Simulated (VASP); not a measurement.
# LiF (Fm-3m) in VASP: notebook

LiF is run at these levels: r2SCAN+rVV10; tasks: single point, relaxation of cell and atoms.

Everything below comes from runs of VASP 6.6.1. Logs are shortened: lines on timing, memory, paths and dates and some standing lists are left out, and cuts for length are marked.

## Step 1: The cell of the first run

It takes space group Fm-3m (No. 225, cubic). Conventional cell: a = 3.851 Å, b = 3.851 Å, c = 3.851 Å, α = 90.00°, β = 90.00°, γ = 90.00°. Within 2.6 Å of Li (site symmetry m-3m) lie 6 F at 1.93 Å. F (site symmetry m-3m) has 6 Li at 1.93 Å within 2.6 Å.

## Step 2: Single point, r2SCAN+rVV10 (7.14 Å³/atom)

Input file POSCAR:

```
LiF
1.0
    0.0000000000      1.9254437837      1.9254437837
    1.9254437837      0.0000000000      1.9254437837
    1.9254437837      1.9254437837      0.0000000000
Li F
1 1
Direct
    0.0000000000      0.0000000000      0.0000000000
    0.5000000000      0.5000000000      0.5000000000
```

Input file INCAR.step1:

```
SYSTEM = LiF
ALGO     = Normal         ! electronic algorithm
EDIFF    = 1E-5           ! SCF threshold, eV
ENCUT    = 830            ! plane-wave cutoff, eV
GGA      = PE             ! functional
GGA_COMPAT= .FALSE.      
ISMEAR   = 0              ! smearing method
LASPH    = .TRUE.         ! aspherical terms in the spheres
LCHARG   = .FALSE.        ! write CHGCAR
LREAL    = .FALSE.        ! projectors in reciprocal space
LWAVE    = .TRUE.         ! write WAVECAR
NBANDS   = 12             ! bands
NELM     = 120            ! most SCF steps
PREC     = Accurate       ! precision mode
SIGMA    = 0.02           ! smearing width, eV
```

Input file INCAR.step2:

```
SYSTEM = LiF
ALGO     = Normal         ! electronic algorithm
BPARAM   = 11.95        
CPARAM   = 0.0093       
EDIFF    = 1E-6           ! SCF threshold, eV
ENCUT    = 830            ! plane-wave cutoff, eV
GGA_COMPAT= .FALSE.      
ISIF     = 2              ! what is computed and relaxed
ISMEAR   = 0              ! smearing method
ISTART   = 1            
IVDW_NL  = 2            
LASPH    = .TRUE.         ! aspherical terms in the spheres
LCHARG   = .FALSE.        ! write CHGCAR
LMIXTAU  = .TRUE.       
LREAL    = .FALSE.        ! projectors in reciprocal space
LUSE_VDW = .TRUE.       
LWAVE    = .FALSE.        ! write WAVECAR
METAGGA  = R2SCAN         ! meta-GGA
NBANDS   = 12             ! bands
NELM     = 120            ! most SCF steps
PREC     = Accurate       ! precision mode
SIGMA    = 0.02           ! smearing width, eV
```

Input file KPOINTS:

```
k-points
0
G
  10 10 10
  0 0 0
```

Potentials or basis: VASP PAW PBE potentials, release 64 (Li_sv, F).

Command:

```
$ cat potpaw_PBE.64/Li_sv/POTCAR potpaw_PBE.64/F/POTCAR > POTCAR
$ cp INCAR.step1 INCAR
$ mpirun -np 1 vasp_std > vasp.out
$ cp INCAR.step2 INCAR
$ mpirun -np 1 vasp_std > vasp.out
```

OUTCAR:

```text
SYSTEM = LiF
   BPARAM = 11.95
   EDIFF = 1E-6
   ENCUT = 830
   ISIF = 2
   ISMEAR = 0
   ISTART = 1
   IVDW_NL = 2
   LASPH = .TRUE.
   LREAL = .FALSE.
   METAGGA = R2SCAN
   NELM = 120
   PREC = Accurate

 ion  position               nearest neighbor table
   1  0.000  0.000  0.000-   2 1.93   2 1.93   2 1.93   2 1.93   2 1.93   2 1.93
   2  0.500  0.500  0.500-   1 1.93   1 1.93   1 1.93   1 1.93   1 1.93   1 1.93

  LATTYP: Found a face centered cubic cell.
 ALAT       =     3.8508875674

  Lattice vectors:

 A1 = (   0.0000000000,   1.9254437837,   1.9254437837)
 A2 = (   1.9254437837,   0.0000000000,   1.9254437837)
 A3 = (   1.9254437837,   1.9254437837,   0.0000000000)

Analysis of symmetry for initial positions (statically):
=====================================================================
 Subroutine PRICEL returns:
 Original cell was already a primitive cell.

 Routine SETGRP: Setting up the symmetry group for a
 face centered cubic supercell.

 Subroutine GETGRP returns: Found 48 space group operations
 (whereof 48 operations were pure point group operations)
 out of a pool of 48 trial point group operations.

The static configuration has the point symmetry O_h .

Analysis of symmetry for dynamics (positions and initial velocities):
=====================================================================
 Subroutine PRICEL returns:
 Original cell was already a primitive cell.

 Routine SETGRP: Setting up the symmetry group for a
 face centered cubic supercell.

 Subroutine GETGRP returns: Found 48 space group operations
 (whereof 48 operations were pure point group operations)
 out of a pool of 48 trial point group operations.

The dynamic configuration has the point symmetry O_h .

 Subroutine INISYM returns: Found 48 space group operations
 (whereof 48 operations are pure point group operations),
 and found     1 'primitive' translations

----------------------------------------------------------------------------------------

                                     Primitive cell

  volume of cell :      14.2765

  direct lattice vectors                    reciprocal lattice vectors
     0.000000000  1.925443784  1.925443784    -0.259680394  0.259680394  0.259680394
     1.925443784  0.000000000  1.925443784     0.259680394 -0.259680394  0.259680394
     1.925443784  1.925443784  0.000000000     0.259680394  0.259680394 -0.259680394

  length of vectors
     2.722988712  2.722988712  2.722988712     0.449779636  0.449779636  0.449779636

  position of ions in fractional coordinates (direct lattice)
     0.000000000  0.000000000  0.000000000
     0.500000000  0.500000000  0.500000000

  ion indices of the primitive-cell ions
   primitive index   ion index
                 1           1
                 2           2

----------------------------------------------------------------------------------------

 KPOINTS: k-points

Automatic generation of k-mesh.
 Grid dimensions read from file:
 generate k-points for:   10   10   10

 Generating k-lattice:

  Cartesian coordinates                     Fractional coordinates (reciprocal lattice)
    -0.025968039  0.025968039  0.025968039     0.100000000  0.000000000  0.000000000
     0.025968039 -0.025968039  0.025968039     0.000000000  0.100000000  0.000000000
     0.025968039  0.025968039 -0.025968039     0.000000000  0.000000000  0.100000000

  Length of vectors
     0.044977964  0.044977964  0.044977964

  Shift w.r.t. Gamma in fractional coordinates (k-lattice)
     0.000000000  0.000000000  0.000000000

 Subroutine IBZKPT returns following result:
 ===========================================

 Found     47 irreducible k-points:

 Following reciprocal coordinates:
            Coordinates               Weight
  0.000000  0.000000  0.000000      1.000000
  0.100000  0.000000  0.000000      8.000000
  0.200000  0.000000  0.000000      8.000000
  0.300000  0.000000  0.000000      8.000000
  0.400000  0.000000  0.000000      8.000000
  0.500000  0.000000  0.000000      4.000000
[... 16 lines left out ...]
  0.300000  0.300000  0.000000      6.000000
  0.400000  0.300000  0.000000     24.000000
 [... further k-points ...]
   k-points           NKPTS =     47   k-points in BZ     NKDIM =     47   number of bands    NBANDS=     12
   number of dos      NEDOS =    301   number of ions     NIONS =      2
   total plane-waves  NPLWV =  21952
   dimension x,y,z NGX =    28 NGY =   28 NGZ =   28
   dimension x,y,z NGXF=    56 NGYF=   56 NGZF=   56
   ions per type =               1   1
   NGX,Y,Z   is equivalent  to a cutoff of  17.09, 17.09, 17.09 a.u.
   NGXF,Y,Z  is equivalent  to a cutoff of  34.19, 34.19, 34.19 a.u.
 SYSTEM =  LiF
   PREC   = accura    normal or accurate (medium, high low for compatibility)
   ISTART =      1    job   : 0-new  1-cont  2-samecut
   ICHARG =      0    charge: 1-file 2-atom 10-const
   ISPIN  =      1    spin polarized calculation?
   LNONCOLLINEAR =      F non collinear calculations
   LSORBIT =      F    spin-orbit coupling
   LASPH  =      T    aspherical Exc in radial PAW
   ENCUT  =  830.0 eV  61.00 Ry    7.81 a.u.   6.40  6.40  6.40*2*pi/ulx,y,z
   NELM   =    120;   NELMIN=  2; NELMDL=  0     # of ELM steps
   EDIFF  = 0.1E-05   stopping-criterion for ELM
   LREAL  =      F    real-space projection
   EDIFFG = 0.1E-04   stopping-criterion for IOM
   NSW    =      0    number of steps for IOM
   IBRION =     -1    ionic relax: 0-MD 1-quasi-New 2-CG
   NFREE  =      0    steps in history (QN), initial steepest desc. (CG)
   ISIF   =      2    stress and relaxation
   ISYM   =      2    0-nonsym 1-usesym 2-fastsym
   POTIM  = 0.5000    time-step for ionic-motion
   TEBEG  =    0.0;   TEEND  =   0.0 temperature during run
   PSTRESS=    0.0 pullay stress
   NELECT =      10.0000    total number of electrons
   NUPDOWN=      -1.0000    fix difference up-down
   EMIN   =  10.00;   EMAX   =-10.00  energy-range for DOS
   EFERMI =   0.00;   METHOD = LEGACY
   ISMEAR =     0;   SIGMA  =   0.02  broadening in eV -4-tet -1-fermi 0-gaus
   EFERMI_NEDOS =   21; number of points for ismear=-14 and -15
   IALGO  =     38    algorithm
   IMIX   =      4    mixing-type and parameters
     AMIX     =   0.40;   BMIX     =  1.00
     AMIX_MAG =   1.60;   BMIX_MAG =  1.00
  volume/ion in A,a.u.               =       7.14        48.17
  Fermi-wavevector in a.u.,A,eV,Ry     =   1.453898  2.747469 28.760265  2.113820
  Thomas-Fermi vector in A             =   2.571111
   LORBIT       =      0    0 simple, 1 ext, 2 COOP (PROOUT), +10 PAW based schemes
   METAGGA = R2SCAN    functional components
   LHFCALC =     F    Hartree Fock is set to
   AEXX    =    0.0000 exact exchange contribution
   IVDW_NL    =     2    kernel type
   BPARAM     =11.9500
   IVDW    =     0    specifies the selected vdW correction
   LEPSILON=     F    determine dielectric tensor
   LRPA    =     F    only Hartree local field effects (RPA)
 non-spin polarized calculation
 Gauss-broadening in eV      SIGMA  =   0.02
  energy-cutoff  :      830.00
  volume of cell :       14.28
 maximum number of plane-waves:       794
 NGX is ok and might be reduce to    28

 number of electron       9.9999999 magnetization

 Free energy of the ion-electron system (eV)
  ---------------------------------------------------
  ext. energy  EPLUGINS =         0.00000000
  ---------------------------------------------------
  free energy    TOTEN  =       -11.54974082 eV

  energy without entropy =      -11.54974082  energy(sigma->0) =      -11.54974082

 E-fermi :  -0.6643     XC(G=0): -11.3238

 val. band max:       -0.7710559320   @ k =   0.0000   0.0000   0.0000
 cond. band min:      10.8230693759   @ k =   0.0000   0.0000   0.0000
 fundamental gap:     11.5941253079
 Fermi energy:        -0.6643130236

 k-point     1 :       0.0000    0.0000    0.0000
  band No.  band energies     occupation
      1     -42.5489      2.00000
      2     -22.2605      2.00000
      3      -0.7711      2.00000
      4      -0.7711      2.00000
      5      -0.7711      2.00000
      6      10.8231      0.00000
      7      26.0512      0.00000
      8      26.0513      0.00000
      9      26.0513      0.00000
     10      27.2124      0.00000
     11      27.2124      0.00000
     12      27.2124      0.00000

 k-point     2 :       0.1000    0.0000    0.0000
  band No.  band energies     occupation
      1     -42.5391      2.00000
      2     -22.2158      2.00000
      3      -1.0956      2.00000
      4      -0.8010      2.00000
      5      -0.8010      2.00000
      6      11.0976      0.00000
      7      23.1518      0.00000
      8      25.1249      0.00000
      9      25.1249      0.00000
     10      27.7063      0.00000
     11      27.7063      0.00000
     12      28.3038      0.00000

 k-point     3 :       0.2000    0.0000    0.0000
  band No.  band energies     occupation
      1     -42.5134      2.00000
      2     -22.0948      2.00000
      3      -1.8872      2.00000
      4      -0.8777      2.00000
      5      -0.8777      2.00000
      6      11.6609      0.00000
      7      20.5364      0.00000
      8      23.4719      0.00000
      9      23.4719      0.00000
     10      28.9851      0.00000
     11      28.9851      0.00000
     12      29.4436      0.00000

 k-point     4 :       0.3000    0.0000    0.0000
  band No.  band energies     occupation
      1     -42.4816      2.00000
      2     -21.9375      2.00000
      3      -2.7814      2.00000
      4      -0.9690      2.00000
      5      -0.9690      2.00000
      6      11.9818      0.00000
      7      19.2246      0.00000
      8      22.0215      0.00000
      9      22.0215      0.00000
     10      30.8987      0.00000
     11      30.8987      0.00000
     12      31.0372      0.00000

 k-point     5 :       0.4000    0.0000    0.0000
  band No.  band energies     occupation
      1     -42.4558      2.00000
      2     -21.8036      2.00000
      3      -3.4576      2.00000
      4      -1.0404      2.00000
      5      -1.0404      2.00000
      6      11.8981      0.00000
      7      18.9984      0.00000
      8      21.0815      0.00000
      9      21.0815      0.00000
     10      32.8563      0.00000
     11      33.0431      0.00000
     12      33.0431      0.00000
[... 228 lines left out ...]
      1     -42.4483      2.00000
      2     -21.7118      2.00000
      3      -3.1102      2.00000
      4      -2.1854      2.00000
      5      -1.0856      2.00000
      6      13.3222      0.00000
      7      17.4786      0.00000
      8      21.4711      0.00000
      9      22.0410      0.00000
     10      31.4515      0.00000
     11      31.9482      0.00000
     12      32.7690      0.00000

 k-point    22 :      -0.2000    0.2000    0.0000
  band No.  band energies     occupation
      1     -42.4717      2.00000
      2     -21.8608      2.00000
      3      -2.6110      2.00000
      4      -1.8454      2.00000
      5      -0.9183      2.00000
      6      12.8107      0.00000
      7      18.1420      0.00000
      8      22.1067      0.00000
      9      22.3489      0.00000
     10      29.3497      0.00000
     11      30.8145      0.00000
     12      33.1490      0.00000

 k-point    23 :       0.3000    0.3000    0.0000
  band No.  band energies     occupation
      1     -42.4634      2.00000
      2     -21.7493      2.00000
      3      -3.0125      2.00000
      4      -1.5932      2.00000
      5      -1.5932      2.00000
      6      14.0507      0.00000
      7      18.9112      0.00000
      8      21.4132      0.00000
      9      22.8670      0.00000
     10      22.8670      0.00000
     11      37.5450      0.00000
     12      38.8808      0.00000

 k-point    24 :       0.4000    0.3000    0.0000
  band No.  band energies     occupation
      1     -42.4447      2.00000
      2     -21.6082      2.00000
      3      -3.5375      2.00000
      4      -1.8481      2.00000
      5      -1.7149      2.00000
      6      14.8583      0.00000
      7      17.9090      0.00000
      8      20.9450      0.00000
      9      22.6209      0.00000
     10      23.6719      0.00000
     11      38.1246      0.00000
     12      38.1610      0.00000

 [... further k-points ...]

------------------------ aborting loop because EDIFF is reached ----------------------------------------

  FORCE on cell =-STRESS in cart. coord.  units (eV):
  Direction    XX          YY          ZZ          XY          YZ          ZX
  --------------------------------------------------------------------------------------
  -------------------------------------------------------------------------------------
  Total        0.7848608      0.7848608      0.7848608      0.0000000      0.0000000      0.0000000
  in kB       88.0806889     88.0806889     88.0806889      0.0000000      0.0000000      0.0000000
  external PRESSURE =      88.0806889 kB  Pullay stress =       0.0000000 kB

 VOLUME and BASIS-vectors are now :
 -----------------------------------------------------------------------------
  energy-cutoff  :      830.00
  volume of cell :       14.28
      direct lattice vectors                 reciprocal lattice vectors
     0.000000000  1.925443784  1.925443784    -0.259680394  0.259680394  0.259680394
     1.925443784  0.000000000  1.925443784     0.259680394 -0.259680394  0.259680394
     1.925443784  1.925443784  0.000000000     0.259680394  0.259680394 -0.259680394

 POSITION                                       TOTAL-FORCE (eV/Angst)
 -----------------------------------------------------------------------------------
      0.00000      0.00000      0.00000         0.000000     -0.000000      0.000000
      1.92544      1.92544      1.92544        -0.000000      0.000000     -0.000000
 -----------------------------------------------------------------------------------
    total drift:                                0.000000      0.000000      0.000000

  FREE ENERGIE OF THE ION-ELECTRON SYSTEM (eV)
  ---------------------------------------------------
  free  energy   TOTEN  =       -11.5497408186 eV

  energy  without entropy=      -11.5497408186  energy(sigma->0) =      -11.54974082
```

Wall time 3 min (1 thread of Intel Xeon 8481C, shared host); peak memory 0.25 GiB.

Results:

```
Free energy            : -11.5497 eV
Pressure               : 8.8 GPa
Band gap on the k mesh : 11.59 eV
```

Levels at points of the mesh, in eV from the valence-band top:
| k point | band 1 | band 2 | band 3 | band 4 | band 5 | band 6 | band 7 | band 8 | band 9 | band 10 |
| --- | --- | --- | --- | --- | --- | --- | --- | --- | --- | --- |
| (0.00, 0.00, 0.00) | -41.78 | -21.49 | 0.00 | 0.00 | 0.00 | 11.59 | 26.82 | 26.82 | 26.82 | 27.98 |
| (0.50, 0.00, 0.00) | -41.67 | -20.98 | -2.94 | -0.30 | -0.30 | 12.57 | 19.83 | 21.53 | 21.53 | 34.84 |
| (0.50, 0.50, 0.00) | -41.65 | -20.61 | -3.65 | -1.23 | -1.23 | 17.43 | 18.05 | 20.86 | 23.64 | 23.64 |

Caveat: the cell stands under pressure; the PAW data sets were made with another functional, which shifts forces and pressure a little. A k mesh can miss the band edges.

## Step 3: Relaxation of cell and atoms, r2SCAN+rVV10

This run uses another cell than the first one, of 8.17 Å³/atom.

Input file POSCAR:

```
LiF
1.0
    0.0000000000      2.0140000000      2.0140000000
    2.0140000000      0.0000000000      2.0140000000
    2.0140000000      2.0140000000      0.0000000000
Li F
1 1
Direct
    0.0000000000      0.0000000000      0.0000000000
    0.5000000000      0.5000000000      0.5000000000
```

Input file INCAR.step1:

```
SYSTEM = LiF
  PREC = Accurate
  ENCUT = 830
  ISMEAR = 0
  SIGMA = 0.02
  LREAL = .False.
  LASPH = .True.
  NELM = 120
  GGA = PE
  ALGO = Normal
  EDIFF = 1E-5
  LWAVE = .True.
  LCHARG = .False.
  GGA_COMPAT = .False.
  IBRION = 2
  ISIF = 3
  EDIFFG = -0.005
  NELMIN = 4
  NSW = 100
```

Input file INCAR.step2:

```
SYSTEM = LiF
  PREC = Accurate
  ENCUT = 830
  EDIFF = 1E-7
  ISMEAR = 0
  SIGMA = 0.02
  LREAL = .False.
  LASPH = .True.
  NELM = 120
  ALGO = Normal
  ISIF = 3
  LWAVE = .False.
  LCHARG = .False.
  METAGGA = R2SCAN
  LMIXTAU = .True.
  LUSE_VDW = .True.
  IVDW_NL = 2
  BPARAM = 11.95
  CPARAM = 0.0093
  IBRION = 2
  NSW = 100
  EDIFFG = -0.002
  ISTART = 1
  GGA_COMPAT = .False.
  NELMIN = 4
```

Input file KPOINTS:

```
Automatic mesh
0
Gamma
  10 10 10
  0 0 0
```

Potentials or basis: VASP PAW PBE potentials, release 64 (Li_sv, F).

Command:

```
$ cat potpaw_PBE.64/Li_sv/POTCAR potpaw_PBE.64/F/POTCAR > POTCAR
$ cp INCAR.step1 INCAR
$ mpirun -np 1 vasp_std > vasp.out
$ cp INCAR.step2 INCAR
$ mpirun -np 1 vasp_std > vasp.out
```

Wall time 6.5 min (1 thread of Intel Xeon (Emerald Rapids), shared host); peak memory 0.27 GiB.

The run converged. Its results:

```
Free energy                           : -11.5848 eV
Relaxed volume                        : 7.80 Å³/atom
Relaxed cell                          : a = 2.805 Å, b = 2.805 Å, c = 2.805 Å, α = 60.00°, β = 60.00°, γ = 60.00°
Space group after relaxing (to 0.1 Å) : Fm-3m (No. 225)
Energy gained by relaxing             : 4.0 meV/atom
Ionic steps                           : 4
Pressure after relaxing               : 0.0 GPa
Band gap on the k mesh                : 10.66 eV
```

The path:
```tsv
step	energy change (eV)	largest force (eV/Å)	pressure (GPa)	volume (Å³)
1	0.0000	0.0000	-3.41	16.34
2	-0.0064	0.0000	-1.52	15.93
3	-0.0079	0.0000	-0.41	15.69
4	-0.0081	0.0000	0.00	15.60
```

Final structure:
```
Li F
1.0
     0.00000    1.98313    1.98313
     1.98313    0.00000    1.98313
     1.98313    1.98313    0.00000
Li F
1 1
Direct
  0.00000 0.00000 0.00000
  0.50000 0.50000 0.50000
```

Levels at points of the mesh, in eV from the valence-band top:
| k point | band 3 | band 4 | band 5 | band 6 | band 7 | band 8 |
| --- | --- | --- | --- | --- | --- | --- |
| (0.00, 0.00, 0.00) | 0.00 | 0.00 | 0.00 | 10.66 | 25.91 | 25.91 |
| (0.50, 0.00, 0.00) | -2.64 | -0.26 | -0.26 | 12.04 | 18.67 | 20.78 |
| (0.50, 0.50, 0.00) | -3.22 | -1.08 | -1.08 | 16.47 | 17.61 | 19.67 |

Caveat: the PAW data sets were made with another functional, which shifts forces and pressure a little. r2SCAN opens gaps a little over a GGA but as a rule still falls short of measured ones.
